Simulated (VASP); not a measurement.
Input of a VASP 6.6.1 run:

The input INCAR:

```
SYSTEM = ScAlN2
PREC     = Accurate       ! precision mode
ENCUT    = 600            ! plane-wave cutoff, eV
EDIFF    = 1E-7           ! SCF threshold, eV
ISMEAR   = 0              ! smearing method
SIGMA    = 0.15           ! smearing width, eV
LREAL    = .False.        ! projectors in reciprocal space
LASPH    = .True.         ! aspherical terms in the spheres
NELM     = 120            ! most SCF steps
ALGO     = Normal         ! electronic algorithm
ISIF     = 3              ! what is computed and relaxed
LWAVE    = .False.        ! write WAVECAR
LCHARG   = .False.        ! write CHGCAR
GGA      = PE             ! functional
IBRION   = 2              ! ionic algorithm
NSW      = 36             ! ionic steps
EDIFFG   = -0.08          ! ionic threshold
GGA_COMPAT= .False.      
NELMIN   = 4
```

KPOINTS

```
regular mesh
0
Gamma
  4 4 4
  0 0 0
```

POSCAR

```
ScAlN2
1.0
    3.7508112600      0.0000000000      0.0000000000
    0.0000000000      3.7508112600      0.0000000000
    0.0000000000      0.0000000000      3.5562388500
Sc Al N
1 1 2
Direct
    0.0000000000      0.0000000000      0.0000000000
    0.5000000000      0.5000000000      0.0000000000
    0.0000000000      0.5000000000      0.5000000000
    0.5000000000      0.0000000000      0.5000000000
```

Potentials or basis: VASP PAW PBE potentials, release 64 (Sc_sv, Al, N).

Command:

```bash
$ cat potpaw_PBE.64/Sc_sv/POTCAR potpaw_PBE.64/Al/POTCAR potpaw_PBE.64/N/POTCAR > POTCAR
$ mpirun -np 1 vasp_std > vasp.out
```

Problem. What does it give for the relaxed volume?

Solution. 10.02 Å³/atom.

Problem. Estimate the band gap on the k mesh.

Solution. Zero (bands 12 and 13 overlap by 1.06 eV).

Problem. Predict the relaxed cell.

Solution. a = 3.829 Å, b = 3.829 Å, c = 2.732 Å, α = 90.00°, β = 90.00°, γ = 90.00°.

Step by step:
| step | energy change (eV) | largest force (eV/Å) | pressure (GPa) | volume (Å³) |
| --- | --- | --- | --- | --- |
| 1 | 0.0000 | 0.0000 | -15.47 | 50.03 |
| 2 | -3.3684 | 0.0000 | -1.68 | 40.43 |
| 3 | -3.4000 | 0.0000 | -4.31 | 41.06 |
| 4 | -3.3997 | 0.0000 | -5.23 | 41.30 |
| 5 | -3.4147 | 0.0000 | 3.20 | 39.38 |
| 6 | -3.4221 | 0.0000 | -0.05 | 40.06 |

Caveat: the k points lie up to 0.57 Å⁻¹ apart in the final cell, too coarse for converged energies and pressures of a metal; the volume moved by over 15 % at a fixed basis, so the end points are rough.

Cost: the PBE cell relaxation behind this (4 atoms in its input) took 88 s on one MPI rank of Intel Xeon 8481C. The host was shared, so the time is rough.
